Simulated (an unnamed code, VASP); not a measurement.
## One calculation of O, two programs

The input INCAR:

```
  PREC = Accurate
  ENCUT = 520
  EDIFF = 1E-6
  ISMEAR = 1
  SIGMA = 0.05
  LREAL = F
  LASPH = T
  NELM = 150
  ALGO = Normal
  ISIF = 2
  LWAVE = F
  LCHARG = F
  ISPIN = 2
  MAGMOM = 1 1
  LORBIT = 11
  IBRION = 2
  NSW = 80
  EDIFFG = -0.03
```

The input KPOINTS:

```
Automatic mesh
0
Gamma
  1 1 1
```

The input POSCAR:

```
O
1.0
    9.0000000000      0.0000000000      0.0000000000
    0.0000000000      9.5000000000      0.0000000000
    0.0000000000      0.0000000000     10.0000000000
O
2
Direct
    0.5000000000      0.5000000000      0.4385000000
    0.5000000000      0.5000000000      0.5615000000
```

Input for the unnamed code:

```yaml
crystal:
  lattice:
    - [9.0, 0.0, 0.0]
    - [0.0, 9.5, 0.0]
    - [0.0, 0.0, 10.0]
  atoms:
    - { symbol: O, position: [0.5, 0.5, 0.4385] }
    - { symbol: O, position: [0.5, 0.5, 0.5615] }
basis:
  ecutwfc: 520.0
kpoints:
  mp_grid:
    grid: [1, 1, 1]
hamiltonian:
  xc: lda
magnetization:
  spin_polarized: true
  per_species:
    O: 1.0
scf:
  occupations:
    method: cold
    width: 0.05
relax:
  f_tol: 0.03
output:
  stress: true
```

Alike in both runs: task relaxation of the atoms; functional LDA; k mesh 1 × 1 × 1; collinear spin.

```csv
,VASP,unnamed code
version,VASP 6.6.1,unnamed code
potentials or method,"VASP PAW LDA potentials, release 64 (O), cutoff 520 eV","plane waves, PAW"
occupations,"methfessel-paxton of order 1, width 0.05 eV","cold, width 0.05 eV"
valence electrons in the cell,12,12
```

VASP gave:

* net moment per atom (μB): 1.00
* size of the moment on the site where the two differ most (μB): 0.81

Q: What did the unnamed code give for the same quantities?

A: net moment per atom (μB): 1.00; size of the moment on the site where the two differ most (μB): 0.55.

LDA's correlation is that of Perdew and Zunger in VASP and of Perdew and Wang (1992) in the unnamed code. Site moments also hang on the region over which each program counts them. The unnamed code's warnings: end state compared, stress scf threshold loose.

Noted on VASP's run: the standard files for N, O and F lose accuracy on very short bonds.
